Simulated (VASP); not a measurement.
# AlP (F-43m) in VASP: further runs, part 2 of 2

VASP 6.6.1. The steps go on from the part before.

### Step 4. Electric field gradients, PBE

This run uses another cell than the first one, of 20.25 Å³/atom.

Contents of INCAR:

```
SYSTEM = AlP
PREC     = Accurate       ! precision mode
ENCUT    = 400            ! plane-wave cutoff, eV
EDIFF    = 1E-8           ! SCF threshold, eV
ISMEAR   = -1             ! smearing method
SIGMA    = 0.03           ! smearing width, eV
LREAL    = .False.        ! projectors in reciprocal space
LASPH    = .True.         ! aspherical terms in the spheres
NELM     = 120            ! most SCF steps
ALGO     = Normal         ! electronic algorithm
ISIF     = 2              ! what is computed and relaxed
LWAVE    = .False.        ! write WAVECAR
LCHARG   = .False.        ! write CHGCAR
GGA      = PE             ! functional
LEFG     = .True.       
NBANDS   = 11             ! bands
GGA_COMPAT= .False.
```

Contents of KPOINTS:

```
Automatic mesh
0
Gamma
  12 12 12
  0 0 0
```

Contents of POSCAR:

```
AlP
1.0
    0.0000000000      2.7255000000      2.7255000000
    2.7255000000      0.0000000000      2.7255000000
    2.7255000000      2.7255000000      0.0000000000
Al P
1 1
Direct
    0.0000000000      0.0000000000      0.0000000000
    0.7500000000      0.7500000000      0.7500000000
```

Potentials or basis: VASP PAW PBE potentials, release 64 (Al, P).

Started as:

```bash
$ cat potpaw_PBE.64/Al/POTCAR potpaw_PBE.64/P/POTCAR > POTCAR
$ mpirun -np 1 vasp_std > vasp.out
```

OUTCAR:

```text
SYSTEM = AlP
   PREC = Accurate
   ENCUT = 400
   EDIFF = 1E-8
   ISMEAR = -1
   LREAL = .False.
   LASPH = .True.
   NELM = 120
   ISIF = 2
   GGA = PE

 ion  position               nearest neighbor table
   1  0.000  0.000  0.000-   2 2.36   2 2.36   2 2.36   2 2.36
   2  0.750  0.750  0.750-   1 2.36   1 2.36   1 2.36   1 2.36

  LATTYP: Found a face centered cubic cell.
 ALAT       =     5.4510000000

  Lattice vectors:

 A1 = (   0.0000000000,   2.7255000000,   2.7255000000)
 A2 = (   2.7255000000,   0.0000000000,   2.7255000000)
 A3 = (   2.7255000000,   2.7255000000,   0.0000000000)

Analysis of symmetry for initial positions (statically):
=====================================================================
 Subroutine PRICEL returns:
 Original cell was already a primitive cell.

 Routine SETGRP: Setting up the symmetry group for a
 face centered cubic supercell.

 Subroutine GETGRP returns: Found 24 space group operations
 (whereof 24 operations were pure point group operations)
 out of a pool of 48 trial point group operations.

The static configuration has the point symmetry T_d .

Analysis of symmetry for dynamics (positions and initial velocities):
=====================================================================
 Subroutine PRICEL returns:
 Original cell was already a primitive cell.

 Routine SETGRP: Setting up the symmetry group for a
 face centered cubic supercell.

 Subroutine GETGRP returns: Found 24 space group operations
 (whereof 24 operations were pure point group operations)
 out of a pool of 48 trial point group operations.

The dynamic configuration has the point symmetry T_d .

 Subroutine INISYM returns: Found 24 space group operations
 (whereof 24 operations are pure point group operations),
 and found     1 'primitive' translations

----------------------------------------------------------------------------------------

                                     Primitive cell

  volume of cell :      40.4919

  direct lattice vectors                    reciprocal lattice vectors
     0.000000000  2.725500000  2.725500000    -0.183452578  0.183452578  0.183452578
     2.725500000  0.000000000  2.725500000     0.183452578 -0.183452578  0.183452578
     2.725500000  2.725500000  0.000000000     0.183452578  0.183452578 -0.183452578

  length of vectors
     3.854439064  3.854439064  3.854439064     0.317749185  0.317749185  0.317749185

  position of ions in fractional coordinates (direct lattice)
     0.000000000  0.000000000  0.000000000
     0.750000000  0.750000000  0.750000000

  ion indices of the primitive-cell ions
   primitive index   ion index
                 1           1
                 2           2

----------------------------------------------------------------------------------------

 KPOINTS: Automatic mesh

Automatic generation of k-mesh.
 Grid dimensions read from file:
 generate k-points for:   12   12   12

[... 79 lines left out ...]
   EFERMI_NEDOS =   21; number of points for ismear=-14 and -15
   IALGO  =     38    algorithm
   IMIX   =      4    mixing-type and parameters
     AMIX     =   0.40;   BMIX     =  1.00
     AMIX_MAG =   1.60;   BMIX_MAG =  1.00
  volume/ion in A,a.u.               =      20.25       136.63
  Fermi-wavevector in a.u.,A,eV,Ry     =   0.953488  1.801831 12.369596  0.909140
  Thomas-Fermi vector in A             =   2.082148
   LORBIT       =      0    0 simple, 1 ext, 2 COOP (PROOUT), +10 PAW based schemes
   GGA     = PE    functional components
   LHFCALC =     F    Hartree Fock is set to
   AEXX    =    0.0000 exact exchange contribution
   IVDW    =     0    specifies the selected vdW correction
   LEPSILON=     F    determine dielectric tensor
   LRPA    =     F    only Hartree local field effects (RPA)
 non-spin polarized calculation
  energy-cutoff  :      400.00
  volume of cell :       40.49
 maximum number of plane-waves:       754
 NGX is ok and might be reduce to    28

 number of electron       8.0000000 magnetization

 Free energy of the ion-electron system (eV)
  ---------------------------------------------------
  ext. energy  EPLUGINS =         0.00000000
  ---------------------------------------------------
  free energy    TOTEN  =       -10.36730161 eV

  energy without entropy =      -10.36730161  energy(sigma->0) =      -10.36730161

 E-fermi :   5.2316     XC(G=0):  -9.2285

 val. band max:        4.6254678016   @ k =   0.0000   0.0000   0.0000
 cond. band min:       6.1953927427   @ k =   0.5000   0.5000   0.0000
 fundamental gap:      1.5699249411
 Fermi energy:         5.2316191501

 k-point     1 :       0.0000    0.0000    0.0000
  band No.  band energies     occupation
      1      -6.9084      2.00000
      2       4.6255      2.00000
      3       4.6255      2.00000
      4       4.6255      2.00000
      5       7.9739      0.00000
      6       9.1945      0.00000
      7       9.1945      0.00000
      8       9.1945      0.00000
      9      13.4675      0.00000
     10      13.4675      0.00000
     11      14.9515      0.00000
[... 309 lines left out ...]
 k-point    24 :      -0.4167    0.1667    0.0000
  band No.  band energies     occupation
      1      -5.0430      2.00000
      2      -0.6569      2.00000
      3       2.4306      2.00000
      4       3.5693      2.00000
      5       8.0993      0.00000
      6       9.6865      0.00000
      7      10.3738      0.00000
      8      12.9645      0.00000
      9      14.5837      0.00000
     10      14.7788      0.00000
     11      16.8303      0.00000

 [... further k-points ...]

------------------------ aborting loop because EDIFF is reached ----------------------------------------

  FORCE on cell =-STRESS in cart. coord.  units (eV):
  Direction    XX          YY          ZZ          XY          YZ          ZX
  --------------------------------------------------------------------------------------
  -------------------------------------------------------------------------------------
  Total        0.6662783      0.6662783      0.6662783      0.0000000      0.0000000      0.0000000
  in kB       26.3631748     26.3631748     26.3631748      0.0000000      0.0000000      0.0000000
  external PRESSURE =      26.3631748 kB  Pullay stress =       0.0000000 kB

 VOLUME and BASIS-vectors are now :
 -----------------------------------------------------------------------------
  energy-cutoff  :      400.00
  volume of cell :       40.49
      direct lattice vectors                 reciprocal lattice vectors
     0.000000000  2.725500000  2.725500000    -0.183452578  0.183452578  0.183452578
     2.725500000  0.000000000  2.725500000     0.183452578 -0.183452578  0.183452578
     2.725500000  2.725500000  0.000000000     0.183452578  0.183452578 -0.183452578

 POSITION                                       TOTAL-FORCE (eV/Angst)
 -----------------------------------------------------------------------------------
      0.00000      0.00000      0.00000        -0.000000     -0.000000     -0.000000
      4.08825      4.08825      4.08825         0.000000      0.000000      0.000000
 -----------------------------------------------------------------------------------
    total drift:                               -0.000000     -0.000000     -0.000000

  FREE ENERGIE OF THE ION-ELECTRON SYSTEM (eV)
  ---------------------------------------------------
  free  energy   TOTEN  =       -10.3673016064 eV

  energy  without entropy=      -10.3673016064  energy(sigma->0) =      -10.36730161

 Electric field gradients (V/A^2)
---------------------------------------------------------------------
 ion       V_xx      V_yy      V_zz      V_xy      V_xz      V_yz
---------------------------------------------------------------------
   1       0.000    -0.000    -0.000    -0.000    -0.000    -0.000
   2       0.000     0.000    -0.000     0.000     0.000     0.000
---------------------------------------------------------------------

 Electric field gradients after diagonalization (V/A^2)
 (convention: |V_zz| > |V_xx| > |V_yy|)
----------------------------------------------------------------------
 ion       V_xx      V_yy      V_zz     asymmetry (V_yy - V_xx)/ V_zz
----------------------------------------------------------------------
   1       0.000     0.000    -0.000       0.000
   2      -0.000    -0.000     0.000       0.000
----------------------------------------------------------------------

           NMR quadrupolar parameters

 Cq : quadrupolar parameter    Cq=e*Q*V_zz/h
 eta: asymmetry parameters     (V_yy - V_xx)/ V_zz
 Q  : nuclear electric quadrupole moment in mb (millibarn)
----------------------------------------------------------------------
 ion       Cq(MHz)       eta       Q (mb)
----------------------------------------------------------------------
   1      -0.000       0.000       1.000
   2       0.000       0.000       1.000
----------------------------------------------------------------------
```

Run time: 47 s. Hardware: 1 thread of Intel Xeon 8259CL, shared host; peak memory 0.16 GiB.

What came out:

| Quantity | Value |
| --- | --- |
| Free energy | -10.3673 eV |
| Pressure | 2.6 GPa |
| Band gap on the k mesh | 1.57 eV (least direct gap 3.35 eV) |
| Largest electric field gradient by atom | under 0.05 V/Å² on every atom |

Levels at points of the mesh, in eV from the valence-band top:
```tsv
k point	band 2	band 3	band 4	band 5	band 6	band 7
(0.00, 0.00, 0.00)	0.00	0.00	0.00	3.35	4.57	4.57
(0.50, 0.00, 0.00)	-5.55	-0.77	-0.77	2.83	4.82	4.82
(0.50, 0.50, 0.00)	-5.32	-2.11	-2.11	1.57	2.47	11.12
```

### Step 5. Electric field gradients, PBE (20.75 Å³/atom)

This run uses another cell than the first one, of 20.75 Å³/atom.

Contents of INCAR:

```
SYSTEM = AlP
PREC = Accurate ; ENCUT = 400
EDIFF = 1E-8 ; ISMEAR = -1
SIGMA = 0.03 ; LREAL = .False.
LASPH = .True. ; NELM = 120
ALGO = Normal ; ISIF = 2
LWAVE = .False. ; LCHARG = .False.
GGA = PE ; LEFG = .True.
NBANDS = 11 ; GGA_COMPAT = .False.
```

Contents of KPOINTS:

```
regular mesh
0
Gamma
  12 12 12
  0 0 0
```

Contents of POSCAR:

```
AlP
1.0
    0.0000000000      2.7480258149      2.7480258149
    2.7480258149      0.0000000000      2.7480258149
    2.7480258149      2.7480258149      0.0000000000
Al P
1 1
Direct
    0.0000000000      0.0000000000      0.0000000000
    0.7500000000      0.7500000000      0.7500000000
```

Potentials or basis: VASP PAW PBE potentials, release 64 (Al, P).

Started as:

```bash
$ cat potpaw_PBE.64/Al/POTCAR potpaw_PBE.64/P/POTCAR > POTCAR
$ mpirun -np 1 vasp_std > vasp.out
```

OUTCAR:

```text
SYSTEM = AlP
   PREC = Accurate
   ENCUT = 400
   EDIFF = 1E-8
   ISMEAR = -1
   LREAL = .False.
   LASPH = .True.
   NELM = 120
   ISIF = 2
   GGA = PE

 ion  position               nearest neighbor table
   1  0.000  0.000  0.000-   2 2.38   2 2.38   2 2.38   2 2.38
   2  0.750  0.750  0.750-   1 2.38   1 2.38   1 2.38   1 2.38

  LATTYP: Found a face centered cubic cell.
 ALAT       =     5.4960516298

  Lattice vectors:

 A1 = (   0.0000000000,   2.7480258149,   2.7480258149)
 A2 = (   2.7480258149,   0.0000000000,   2.7480258149)
[... 548 lines left out ...]
  ---------------------------------------------------
  free  energy   TOTEN  =       -10.3769834985 eV

  energy  without entropy=      -10.3769834985  energy(sigma->0) =      -10.37698350

 Electric field gradients (V/A^2)
---------------------------------------------------------------------
 ion       V_xx      V_yy      V_zz      V_xy      V_xz      V_yz
---------------------------------------------------------------------
   1       0.000    -0.000    -0.000    -0.000    -0.000    -0.000
   2      -0.000    -0.000    -0.000     0.000     0.000     0.000
---------------------------------------------------------------------

 Electric field gradients after diagonalization (V/A^2)
 (convention: |V_zz| > |V_xx| > |V_yy|)
----------------------------------------------------------------------
 ion       V_xx      V_yy      V_zz     asymmetry (V_yy - V_xx)/ V_zz
----------------------------------------------------------------------
   1       0.000     0.000    -0.000       0.000
   2      -0.000    -0.000     0.001       0.000
----------------------------------------------------------------------

           NMR quadrupolar parameters

 Cq : quadrupolar parameter    Cq=e*Q*V_zz/h
 eta: asymmetry parameters     (V_yy - V_xx)/ V_zz
 Q  : nuclear electric quadrupole moment in mb (millibarn)
----------------------------------------------------------------------
 ion       Cq(MHz)       eta       Q (mb)
----------------------------------------------------------------------
   1      -0.000       0.000       1.000
   2       0.000       0.000       1.000
----------------------------------------------------------------------
```

OSZICAR:

```text
N       E                     dE             d eps       ncg     rms          rms(c)
DAV:   1     0.915758413303E+01    0.91576E+01   -0.26726E+03  1592   0.441E+02
DAV:   2    -0.998046419056E+01   -0.19138E+02   -0.18413E+02  2083   0.827E+01
DAV:   3    -0.107135441980E+02   -0.73308E+00   -0.73145E+00  1989   0.152E+01
DAV:   4    -0.107200239561E+02   -0.64798E-02   -0.64790E-02  1869   0.180E+00
DAV:   5    -0.107201377494E+02   -0.11379E-03   -0.11379E-03  2086   0.226E-01    0.443E+00
DAV:   6    -0.104169954801E+02    0.30314E+00   -0.62188E-01  1808   0.291E+00    0.281E+00
DAV:   7    -0.103764584450E+02    0.40537E-01   -0.21268E-01  1913   0.186E+00    0.143E+00
DAV:   8    -0.103769083321E+02   -0.44989E-03   -0.15049E-02  1843   0.591E-01    0.242E-01
DAV:   9    -0.103768142497E+02    0.94082E-04   -0.74780E-04  1891   0.148E-01    0.987E-02
DAV:  10    -0.103769783110E+02   -0.16406E-03   -0.24800E-04  1803   0.820E-02    0.125E-02
DAV:  11    -0.103769825267E+02   -0.42157E-05   -0.25354E-05  2033   0.223E-02    0.802E-03
DAV:  12    -0.103769832354E+02   -0.70870E-06   -0.14495E-06  1851   0.684E-03    0.242E-03
DAV:  13    -0.103769835808E+02   -0.34543E-06   -0.29197E-07  1927   0.290E-03    0.170E-03
DAV:  14    -0.103769835160E+02    0.64808E-07   -0.16733E-08  1921   0.625E-04    0.685E-04
DAV:  15    -0.103769834949E+02    0.21080E-07   -0.34478E-09  1162   0.285E-04    0.459E-05
DAV:  16    -0.103769834985E+02   -0.36276E-08   -0.20530E-10  1002   0.942E-05
   1 F= -.10376983E+02 E0= -.10376983E+02  d E =-.903004E-11
```

Run time: 49 s. Hardware: 1 thread of Intel Xeon 8259CL, shared host; peak memory 0.16 GiB.

Results:

| Quantity | Value |
| --- | --- |
| Free energy | -10.3770 eV |
| Pressure | 0.4 GPa |
| Band gap on the k mesh | 1.62 eV (least direct gap 3.14 eV) |
| Largest electric field gradient by atom | under 0.05 V/Å² on every atom |

Levels at points of the mesh, in eV from the valence-band top:
```csv
k point,band 2,band 3,band 4,band 5,band 6,band 7
"(0.00, 0.00, 0.00)",0.00,0.00,0.00,3.14,4.53,4.53
"(0.50, 0.00, 0.00)",-5.44,-0.75,-0.75,2.74,4.81,4.81
"(0.50, 0.50, 0.00)",-5.24,-2.06,-2.06,1.62,2.47,10.90
```

### Step 6. Electric field gradients, PBE (21.26 Å³/atom)

This run uses another cell than the first one, of 21.26 Å³/atom.

Contents of INCAR:

```
ALGO = Normal
EDIFF = 1E-8
ENCUT = 400
GGA = PE
GGA_COMPAT = False
ISIF = 2
ISMEAR = -1
LASPH = True
LCHARG = False
LEFG = True
LREAL = False
LWAVE = False
NBANDS = 11
NELM = 120
PREC = Accurate
SIGMA = 0.03
```

Contents of KPOINTS:

```
k-points
0
Gamma
  12 12 12
```

Contents of POSCAR:

```
AlP
1.0
    0.0000000000      2.7701882705      2.7701882705
    2.7701882705      0.0000000000      2.7701882705
    2.7701882705      2.7701882705      0.0000000000
Al P
1 1
Direct
    0.0000000000      0.0000000000      0.0000000000
    0.7500000000      0.7500000000      0.7500000000
```

Potentials or basis: VASP PAW PBE potentials, release 64 (Al, P).

Started as:

```bash
$ cat potpaw_PBE.64/Al/POTCAR potpaw_PBE.64/P/POTCAR > POTCAR
$ mpirun -np 1 vasp_std > vasp.out
```

OUTCAR:

```text
EDIFF = 1E-8
   ENCUT = 400
   GGA = PE
   ISIF = 2
   ISMEAR = -1
   LASPH = True
   LREAL = False
   NELM = 120
   PREC = Accurate

 ion  position               nearest neighbor table
   1  0.000  0.000  0.000-   2 2.40   2 2.40   2 2.40   2 2.40
   2  0.750  0.750  0.750-   1 2.40   1 2.40   1 2.40   1 2.40

  LATTYP: Found a face centered cubic cell.
 ALAT       =     5.5403765410

  Lattice vectors:

 A1 = (   0.0000000000,   2.7701882705,   2.7701882705)
 A2 = (   2.7701882705,   0.0000000000,   2.7701882705)
[... 549 lines left out ...]
  free  energy   TOTEN  =       -10.3736082653 eV

  energy  without entropy=      -10.3736082653  energy(sigma->0) =      -10.37360827

 Electric field gradients (V/A^2)
---------------------------------------------------------------------
 ion       V_xx      V_yy      V_zz      V_xy      V_xz      V_yz
---------------------------------------------------------------------
   1      -0.000    -0.000     0.000    -0.000    -0.000    -0.000
   2      -0.000    -0.000     0.000     0.000     0.000     0.000
---------------------------------------------------------------------

 Electric field gradients after diagonalization (V/A^2)
 (convention: |V_zz| > |V_xx| > |V_yy|)
----------------------------------------------------------------------
 ion       V_xx      V_yy      V_zz     asymmetry (V_yy - V_xx)/ V_zz
----------------------------------------------------------------------
   1       0.000     0.000    -0.000       0.000
   2      -0.000    -0.000     0.001       0.000
----------------------------------------------------------------------

           NMR quadrupolar parameters

 Cq : quadrupolar parameter    Cq=e*Q*V_zz/h
 eta: asymmetry parameters     (V_yy - V_xx)/ V_zz
 Q  : nuclear electric quadrupole moment in mb (millibarn)
----------------------------------------------------------------------
 ion       Cq(MHz)       eta       Q (mb)
----------------------------------------------------------------------
   1      -0.000       0.000       1.000
   2       0.000       0.000       1.000
----------------------------------------------------------------------
```

Run time: 47 s. Hardware: 1 thread of Intel Xeon 8259CL, shared host; peak memory 0.16 GiB.

Results:

```
Free energy                             : -10.3736 eV
Pressure                                : -1.5 GPa
Band gap on the k mesh                  : 1.66 eV (least direct gap 2.93 eV)
Largest electric field gradient by atom : under 0.05 V/Å² on every atom
```

Levels at points of the mesh, in eV from the valence-band top:
```
           k point  band 1  band 2  band 3  band 4  band 5  band 6  band 7  band 8  band 9
(0.00, 0.00, 0.00)  -11.26    0.00    0.00    0.00    2.93    4.50    4.50    4.50    8.79
(0.50, 0.00, 0.00)   -9.69   -5.34   -0.74   -0.74    2.65    4.81    4.81    8.15   11.39
(0.50, 0.50, 0.00)   -9.07   -5.16   -2.01   -2.01    1.66    2.48   10.70   10.70   11.58
```

### Step 7. The runs side by side

| cell | gap on the mesh (eV) | pressure (GPa) |
| --- | --- | --- |
| a = 3.822 Å, angles 60.0°, 2 atoms | 1.52 | 5.1 |
| a = 3.854 Å, angles 60.0°, 2 atoms | 1.57 | 2.6 |
| a = 3.886 Å, angles 60.0°, 2 atoms | 1.62 | 0.4 |
| a = 3.918 Å, angles 60.0°, 2 atoms | 1.66 | -1.5 |

Alike in all rows: task electric field gradients; level PBE; potentials or basis VASP PAW PBE potentials, release 64 (Al, P); no spin polarisation; k mesh 12 × 12 × 12; cutoff (eV) 400; smearing fermi-dirac 0.03 eV.

Caveats: the cell stands under pressure (at least some runs).

Total energies depend on the potentials used, so only differences within one code and one set of settings carry meaning.
